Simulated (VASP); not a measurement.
# HfMoC2 (P4/mmm) in VASP: further runs, part 2 of 2

VASP 6.6.1. Earlier steps stand in the parts before.

## (5) Single point, RPBE

This run uses another cell than the first one, of 11.42 Å³/atom.

File INCAR:

```
SYSTEM = HfMoC2
PREC = Accurate
ENCUT = 600
EDIFF = 1E-6
ISMEAR = 0
SIGMA = 0.02
LREAL = .FALSE.
LASPH = .TRUE.
NELM = 120
ALGO = Normal
ISIF = 2
LWAVE = .FALSE.
LCHARG = .FALSE.
GGA = RP
NBANDS = 24
GGA_COMPAT = .FALSE.
```

File KPOINTS:

```
Automatic mesh
0
G
  8 8 6
  0 0 0
```

File POSCAR:

```
HfMoC2
1.0
    3.1914230000      0.0000000000      0.0000000000
    0.0000000000      3.1914230000      0.0000000000
    0.0000000000      0.0000000000      4.4851640000
Hf Mo C
1 1 2
Direct
    0.0000000000      0.0000000000      0.0000000000
    0.5000000000      0.5000000000      0.5000000000
    0.5000000000      0.5000000000      0.0000000000
    0.0000000000      0.0000000000      0.5000000000
```

Potentials or basis: VASP PAW PBE potentials, release 64 (Hf_pv, Mo_sv, C).

The run is started by

```sh
$ cat potpaw_PBE.64/Hf_pv/POTCAR potpaw_PBE.64/Mo_sv/POTCAR potpaw_PBE.64/C/POTCAR > POTCAR
$ mpirun -np 1 vasp_std > vasp.out
```

OUTCAR:

```text
SYSTEM = HfMoC2
   PREC = Accurate
   ENCUT = 600
   EDIFF = 1E-6
   ISMEAR = 0
   LREAL = .FALSE.
   LASPH = .TRUE.
   NELM = 120
   ISIF = 2
   GGA = RP

 ion  position               nearest neighbor table
   1  0.000  0.000  0.000-   4 2.24   4 2.24   3 2.26   3 2.26   3 2.26   3 2.26   2 3.18   2 3.18
                             2 3.18   2 3.18   2 3.18   2 3.18   2 3.18   2 3.18
   2  0.500  0.500  0.500-   3 2.24   3 2.24   4 2.26   4 2.26   4 2.26   4 2.26   1 3.18   1 3.18
                             1 3.18   1 3.18   1 3.18   1 3.18   1 3.18   1 3.18
   3  0.500  0.500  0.000-   2 2.24   2 2.24   1 2.26   1 2.26   1 2.26   1 2.26
   4  0.000  0.000  0.500-   1 2.24   1 2.24   2 2.26   2 2.26   2 2.26   2 2.26

  LATTYP: Found a simple tetragonal cell.
 ALAT       =     3.1914230000
 C/A-ratio  =     1.4053806092

  Lattice vectors:

 A1 = (   3.1914230000,   0.0000000000,   0.0000000000)
 A2 = (   0.0000000000,   3.1914230000,   0.0000000000)
 A3 = (   0.0000000000,   0.0000000000,   4.4851640000)

Analysis of symmetry for initial positions (statically):
=====================================================================
 Subroutine PRICEL returns:
 Original cell was already a primitive cell.

 Routine SETGRP: Setting up the symmetry group for a
 simple tetragonal supercell.

 Subroutine GETGRP returns: Found 16 space group operations
 (whereof 16 operations were pure point group operations)
 out of a pool of 16 trial point group operations.

The static configuration has the point symmetry D_4h.

Analysis of symmetry for dynamics (positions and initial velocities):
=====================================================================
 Subroutine PRICEL returns:
 Original cell was already a primitive cell.

 Routine SETGRP: Setting up the symmetry group for a
 simple tetragonal supercell.

 Subroutine GETGRP returns: Found 16 space group operations
 (whereof 16 operations were pure point group operations)
 out of a pool of 16 trial point group operations.

The dynamic configuration has the point symmetry D_4h.

 Subroutine INISYM returns: Found 16 space group operations
 (whereof 16 operations are pure point group operations),
 and found     1 'primitive' translations

----------------------------------------------------------------------------------------

                                     Primitive cell

  volume of cell :      45.6822

  direct lattice vectors                    reciprocal lattice vectors
     3.191423000  0.000000000  0.000000000     0.313339849  0.000000000  0.000000000
     0.000000000  3.191423000  0.000000000     0.000000000  0.313339849  0.000000000
     0.000000000  0.000000000  4.485164000     0.000000000  0.000000000  0.222957288

  length of vectors
     3.191423000  3.191423000  4.485164000     0.313339849  0.313339849  0.222957288

  position of ions in fractional coordinates (direct lattice)
     0.000000000  0.000000000  0.000000000
     0.500000000  0.500000000  0.500000000
     0.500000000  0.500000000  0.000000000
     0.000000000  0.000000000  0.500000000

  ion indices of the primitive-cell ions
   primitive index   ion index
                 1           1
                 2           2
                 3           3
                 4           4

----------------------------------------------------------------------------------------

 KPOINTS: Automatic mesh

Automatic generation of k-mesh.
 Grid dimensions read from file:
 generate k-points for:    8    8    6

 Generating k-lattice:

  Cartesian coordinates                     Fractional coordinates (reciprocal lattice)
     0.039167481  0.000000000  0.000000000     0.125000000  0.000000000  0.000000000
     0.000000000  0.039167481  0.000000000     0.000000000  0.125000000  0.000000000
     0.000000000  0.000000000  0.037159548     0.000000000  0.000000000  0.166666667

  Length of vectors
     0.039167481  0.039167481  0.037159548

  Shift w.r.t. Gamma in fractional coordinates (k-lattice)
     0.000000000  0.000000000  0.000000000

 Subroutine IBZKPT returns following result:
 ===========================================

 Found     60 irreducible k-points:

 Following reciprocal coordinates:
            Coordinates               Weight
  0.000000  0.000000  0.000000      1.000000
  0.125000  0.000000  0.000000      4.000000
  0.250000  0.000000  0.000000      4.000000
  0.375000  0.000000  0.000000      4.000000
  0.500000  0.000000  0.000000      2.000000
  0.125000  0.125000  0.000000      4.000000
[... 16 lines left out ...]
  0.375000  0.125000  0.166667     16.000000
  0.500000  0.125000  0.166667      8.000000
 [... further k-points ...]
   k-points           NKPTS =     60   k-points in BZ     NKDIM =     60   number of bands    NBANDS=     24
   number of dos      NEDOS =    301   number of ions     NIONS =      4
   total plane-waves  NPLWV =  28224
   dimension x,y,z NGX =    28 NGY =   28 NGZ =   36
   dimension x,y,z NGXF=    56 NGYF=   56 NGZF=   72
   ions per type =               1   1   2
   NGX,Y,Z   is equivalent  to a cutoff of  14.59, 14.59, 13.34 a.u.
   NGXF,Y,Z  is equivalent  to a cutoff of  29.17, 29.17, 26.69 a.u.
 SYSTEM =  HfMoC2
   PREC   = accura    normal or accurate (medium, high low for compatibility)
   ISTART =      0    job   : 0-new  1-cont  2-samecut
   ICHARG =      2    charge: 1-file 2-atom 10-const
   ISPIN  =      1    spin polarized calculation?
   LNONCOLLINEAR =      F non collinear calculations
   LSORBIT =      F    spin-orbit coupling
   LASPH  =      T    aspherical Exc in radial PAW
   ENCUT  =  600.0 eV  44.10 Ry    6.64 a.u.   6.37  6.37  8.96*2*pi/ulx,y,z
   NELM   =    120;   NELMIN=  2; NELMDL= -5     # of ELM steps
   EDIFF  = 0.1E-05   stopping-criterion for ELM
   LREAL  =      F    real-space projection
   EDIFFG = 0.1E-04   stopping-criterion for IOM
   NSW    =      0    number of steps for IOM
   IBRION =     -1    ionic relax: 0-MD 1-quasi-New 2-CG
   NFREE  =      0    steps in history (QN), initial steepest desc. (CG)
   ISIF   =      2    stress and relaxation
   ISYM   =      2    0-nonsym 1-usesym 2-fastsym
   POTIM  = 0.5000    time-step for ionic-motion
   TEBEG  =    0.0;   TEEND  =   0.0 temperature during run
   PSTRESS=    0.0 pullay stress
   NELECT =      32.0000    total number of electrons
   NUPDOWN=      -1.0000    fix difference up-down
   EMIN   =  10.00;   EMAX   =-10.00  energy-range for DOS
   EFERMI =   0.00;   METHOD = LEGACY
   ISMEAR =     0;   SIGMA  =   0.02  broadening in eV -4-tet -1-fermi 0-gaus
   EFERMI_NEDOS =   21; number of points for ismear=-14 and -15
   IALGO  =     38    algorithm
   IMIX   =      4    mixing-type and parameters
     AMIX     =   0.40;   BMIX     =  1.00
     AMIX_MAG =   1.60;   BMIX_MAG =  1.00
  volume/ion in A,a.u.               =      11.42        77.07
  Fermi-wavevector in a.u.,A,eV,Ry     =   1.453927  2.747523 28.761388  2.113902
  Thomas-Fermi vector in A             =   2.571136
   LORBIT       =      0    0 simple, 1 ext, 2 COOP (PROOUT), +10 PAW based schemes
   GGA     = RP    functional components
   LHFCALC =     F    Hartree Fock is set to
   AEXX    =    0.0000 exact exchange contribution
   IVDW    =     0    specifies the selected vdW correction
   LEPSILON=     F    determine dielectric tensor
   LRPA    =     F    only Hartree local field effects (RPA)
 non-spin polarized calculation
 Gauss-broadening in eV      SIGMA  =   0.02
  energy-cutoff  :      600.00
  volume of cell :       45.68
 maximum number of plane-waves:      1546
 NGX is ok and might be reduce to    28

 number of electron      31.9999999 magnetization

 Free energy of the ion-electron system (eV)
  ---------------------------------------------------
  ext. energy  EPLUGINS =         0.00000000
  ---------------------------------------------------
  free energy    TOTEN  =       -38.79859213 eV

  energy without entropy =      -38.79830799  energy(sigma->0) =      -38.79845006

 E-fermi :   9.4899     XC(G=0): -12.8494

 val. band max:        9.4720073227   @ k =   0.5000   0.0000   0.1667
 cond. band min:       9.4924627210   @ k =   0.1250   0.1250   0.3333
 fundamental gap:      0.0204553982
 Fermi energy:         9.4898516593

 k-point     1 :       0.0000    0.0000    0.0000
  band No.  band energies     occupation
      1     -52.5375      2.00000
      2     -26.5958      2.00000
      3     -26.5256      2.00000
      4     -26.5256      2.00000
      5     -20.9097      2.00000
      6     -20.6273      2.00000
[... 637 lines left out ...]
     23      15.7078      0.00000
     24      17.3338      0.00000

 [... further k-points ...]
[... 5 lines left out ...]
  --------------------------------------------------------------------------------------
  -------------------------------------------------------------------------------------
  Total        1.2277662      1.2277662     -0.2480810      0.0000000      0.0000000      0.0000000
  in kB       43.0605116     43.0605116     -8.7007569      0.0000000      0.0000000      0.0000000
  external PRESSURE =      25.8067555 kB  Pullay stress =       0.0000000 kB

 VOLUME and BASIS-vectors are now :
 -----------------------------------------------------------------------------
  energy-cutoff  :      600.00
  volume of cell :       45.68
      direct lattice vectors                 reciprocal lattice vectors
     3.191423000  0.000000000  0.000000000     0.313339849  0.000000000  0.000000000
     0.000000000  3.191423000  0.000000000     0.000000000  0.313339849  0.000000000
     0.000000000  0.000000000  4.485164000     0.000000000  0.000000000  0.222957288

 POSITION                                       TOTAL-FORCE (eV/Angst)
 -----------------------------------------------------------------------------------
      0.00000      0.00000      0.00000         0.000000      0.000000      0.000000
      1.59571      1.59571      2.24258         0.000000      0.000000      0.000000
      1.59571      1.59571      0.00000         0.000000      0.000000      0.000000
      0.00000      0.00000      2.24258         0.000000      0.000000      0.000000
 -----------------------------------------------------------------------------------
    total drift:                                0.000000      0.000000      0.000000

  FREE ENERGIE OF THE ION-ELECTRON SYSTEM (eV)
  ---------------------------------------------------
  free  energy   TOTEN  =       -38.7985921295 eV

  energy  without entropy=      -38.7983079890  energy(sigma->0) =      -38.79845006
```

Run time: 95 s. Hardware: 1 thread of Intel Xeon 8481C, shared host; peak memory 0.23 GiB.

Results:

| Quantity | Value |
| --- | --- |
| Free energy | -38.7986 eV |
| Pressure | 2.6 GPa |
| Band gap on the k mesh | zero (bands 16 and 17 overlap by 2.46 eV) |

Caveat: the stress differs along the axes, from -1 to 4 GPa; the PAW data sets were made with another functional, which shifts forces and pressure a little; spin-orbit coupling is left out, which moves the levels of the heavy elements.

## (6) Single point, PBEsol

This run uses another cell than the first one, of 11.65 Å³/atom.

File INCAR:

```
SYSTEM = HfMoC2
PREC = Accurate
ENCUT = 600
EDIFF = 1E-6
ISMEAR = -1
SIGMA = 0.05
LREAL = .False.
LASPH = .True.
NELM = 120
ALGO = Normal
ISIF = 2
LWAVE = .False.
LCHARG = .False.
GGA = PS
NBANDS = 24
GGA_COMPAT = .False.
```

File KPOINTS:

```
Automatic mesh
0
Gamma
  8 8 6
  0 0 0
```

POSCAR, as its differences from that of step 5:

```diff
@@ -4,3 +4,3 @@
     0.0000000000      3.1914230000      0.0000000000
-    0.0000000000      0.0000000000      4.4851640000
+    0.0000000000      0.0000000000      4.5748672800
 Hf Mo C
```

Potentials or basis: VASP PAW PBE potentials, release 64 (Hf_pv, Mo_sv, C).

The run is started by

```sh
$ cat potpaw_PBE.64/Hf_pv/POTCAR potpaw_PBE.64/Mo_sv/POTCAR potpaw_PBE.64/C/POTCAR > POTCAR
$ mpirun -np 1 vasp_std > vasp.out
```

Wall time 2.1 min (1 thread of Intel Xeon (Emerald Rapids), shared host); peak memory 0.23 GiB.

The run converged. Its results:

- Free energy: -43.2502 eV
- Pressure: -13.7 GPa
- Band gap on the k mesh: zero (bands 16 and 17 overlap by 2.33 eV)

Stress tensor (GPa, compression positive):
```
 -9.77   0.00   0.00
  0.00  -9.77   0.00
  0.00   0.00 -21.59
```

Levels at points of the mesh, in eV from the Fermi level:
```
           k point  band 12  band 13  band 14  band 15  band 16  band 17  band 18  band 19  band 20  band 21
(0.00, 0.00, 0.00)    -1.24    -1.24    -1.09    -1.09    -0.45    -0.34     0.07     0.21     0.21     0.33
(0.50, 0.00, 0.00)    -4.81    -4.31    -3.80    -3.58    -0.34     0.97     2.25     2.90     3.33     4.33
(0.50, 0.50, 0.00)    -3.76    -3.76    -1.25    -1.03    -1.00    -1.00     1.01     1.44     2.56     3.85
(0.00, 0.00, 0.50)    -3.46    -1.98    -1.98    -1.55    -1.55    -1.36    -0.25     1.98     1.98     3.94
(0.50, 0.00, 0.50)    -5.07    -5.02    -4.17    -4.16     0.97     1.06     1.74     4.47     5.18     5.37
(0.50, 0.50, 0.50)    -4.17    -4.03    -4.03    -4.03     0.96     0.96     1.45     2.87     2.87     3.53
```

Caveat: the stress differs along the axes, from -22 to -10 GPa; the PAW data sets were made with another functional, which shifts forces and pressure a little; spin-orbit coupling is left out, which moves the levels of the heavy elements.

## (7) Overview

| level | cell | k mesh | cutoff (eV) | smearing | grid for exact exchange (PRECFOCK) | share of exact exchange | screening parameter | gap on the mesh (eV) | pressure (GPa) |
| --- | --- | --- | --- | --- | --- | --- | --- | --- | --- |
| HSE06 | a = 3.156, b = 3.156, c = 4.488 Å, 4 atoms | 6 × 6 × 4 | 520 | fermi-dirac 0.05 eV | Normal | 0.25 | 0.2079 1/Å | none | -1.5 |
| PBE0 | a = 3.159, b = 3.159, c = 4.480 Å, 4 atoms | 6 × 6 × 4 | 520 | fermi-dirac 0.05 eV | Normal | 0.25 | - | none | -1.7 |
| HSE06 | a = 3.191, b = 3.191, c = 4.485 Å, 4 atoms | 5 × 5 × 4 | 520 | fermi-dirac 0.05 eV | Normal | 0.25 | 0.2079 1/Å | none | -8.3 |
| RPBE | a = 3.191, b = 3.191, c = 4.485 Å, 4 atoms | 8 × 8 × 6 | 600 | gaussian 0.02 eV | - | - | - | none | 2.6 |
| PBEsol | a = 3.191, b = 3.191, c = 4.575 Å, 4 atoms | 8 × 8 × 6 | 600 | fermi-dirac 0.05 eV | - | - | - | none | -13.7 |

Alike in all rows: task single point; potentials or basis VASP PAW PBE potentials, release 64 (Hf_pv, Mo_sv, C); no spin polarisation.

Caveats: some runs use coarse meshes; the PAW data sets were made with another functional, which shifts forces and pressure a little; spin-orbit coupling is left out, which moves the levels of the heavy elements; the stress differs along the axes, from -1 to 4 GPa (at least some runs); the stress differs along the axes, from -22 to -10 GPa (at least some runs).

Absolute energies hang on the potentials; compare differences alone.

The gap in the log of VASP goes by the Fermi energy; the results here count the filled bands.